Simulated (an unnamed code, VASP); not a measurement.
# Two plane-wave programs on Si

```
Si
1.0
     3.96717    0.00000    0.00000
    -1.98358    3.43567    0.00000
     0.00000    0.00000    5.77500
Si
4
Cartesian
  0.0000 2.2904 0.5018
  1.9836 1.1452 3.3893
  0.0000 2.2904 2.3857
  1.9836 1.1452 5.2732
```

Alike in both runs: task single point; functional LDA; k mesh 12 × 12 × 6; occupations gaussian, width 0.03 eV; no spin polarisation.

```csv
,VASP,unnamed code
version,VASP 6.6.1,unnamed code
potentials or method,"VASP PAW LDA potentials, release 64 (Si)","scalar-relativistic, plane waves, PAW"
plane-wave cutoff (eV),520,420
valence electrons in the cell,16,16
```

VASP gave:

```
gap on the k mesh at the Fermi level (eV)                     : none
pressure (GPa)                                                : 16.0
traceless stress, the component that is largest in VASP (GPa) : 57.17
rms of the force components (eV/Å)                            : 6.220
```

Problem. Which values does the unnamed code return?

Solution. gap on the k mesh at the Fermi level (eV): none; pressure (GPa): 16.1; traceless stress, the component that is largest in VASP (GPa): 57.44; rms of the force components (eV/Å): 6.261.

The unnamed code warns that its potentials were made for another functional, while VASP's fit it. LDA's correlation is that of Perdew and Zunger in VASP and of Perdew and Wang (1992) in the unnamed code. Atom by atom the forces differ by 0.041 eV/Å (rms over components). A gap of «none» marks a metal or a gap that the smearing closes.

How long it took:

- unnamed code: 4.6 s of wall time on 2 threads of an Arm Neoverse N1, started by `dft run input.yaml --threads 2 --pin off --max-ram 4096MiB --backend cpu --events-out ev --progress --plain --runs-dir out`.

Each run was timed once on a shared host, so it is rough. A time includes anything else that the run computed. The unnamed code was a development build.
